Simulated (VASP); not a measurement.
Runs of VASP 6.6.1 on HgTe. The structure is that of space group P3_121 (No. 152), or close to it. The cells are those of the table. 

```csv
task,level,cell,k mesh,cutoff (eV),gap on the mesh (eV),pressure (GPa),largest force (eV/Å)
single point,PBE+D3(BJ),"a = 4.523, b = 4.523, c = 10.253 Å, angles 90.0, 90.0, 120.0°, 6 atoms",12 × 12 × 4,520,(b),0.1,0.03
single point,PBEsol,"a = 4.523, b = 4.523, c = 10.253 Å, angles 90.0, 90.0, 120.0°, 6 atoms",12 × 12 × 4,520,0.39,(a),0.09
single point,PBE+D3(BJ),"a = 4.518, b = 4.518, c = 10.264 Å, angles 90.0, 90.0, 120.0°, 6 atoms",6 × 6 × 4,520,0.42,0.2,0.03
relaxation of cell and atoms,PBE+D3(BJ),"relaxed from a = 4.655, b = 4.655, c = 10.423 Å, angles 90.0, 90.0, 120.0°, 6 atoms",6 × 6 × 4,600,0.39,0.0,-
```

Alike in all rows: potentials or basis VASP PAW PBE potentials, release 64 (Hg, Te); no spin polarisation; smearing gaussian 0.02 eV.

Question: Fill in the values left out.

Answer: (a) -0.7; (b) 0.41.

Caveats: spin-orbit coupling is left out, which moves the levels of the heavy elements; the PAW data sets were made with another functional, which shifts forces and pressure a little (some runs).

A k mesh can miss the band edges, and the runs leave out spin-orbit coupling on Hg, Te.

Wall times with 6 atoms in the input: PBE+D3(BJ) single point (2 runs), 70 s to 3 min each on one MPI rank of Intel Xeon 6975P-C (Granite Rapids); PBEsol single point, 20 min on one MPI rank of AMD EPYC 7R13; PBE+D3(BJ) cell relaxation, 28 min on one MPI rank of Intel Xeon 6975P-C (Granite Rapids). This isn't a like-for-like benchmark. The hosts were shared with other jobs.
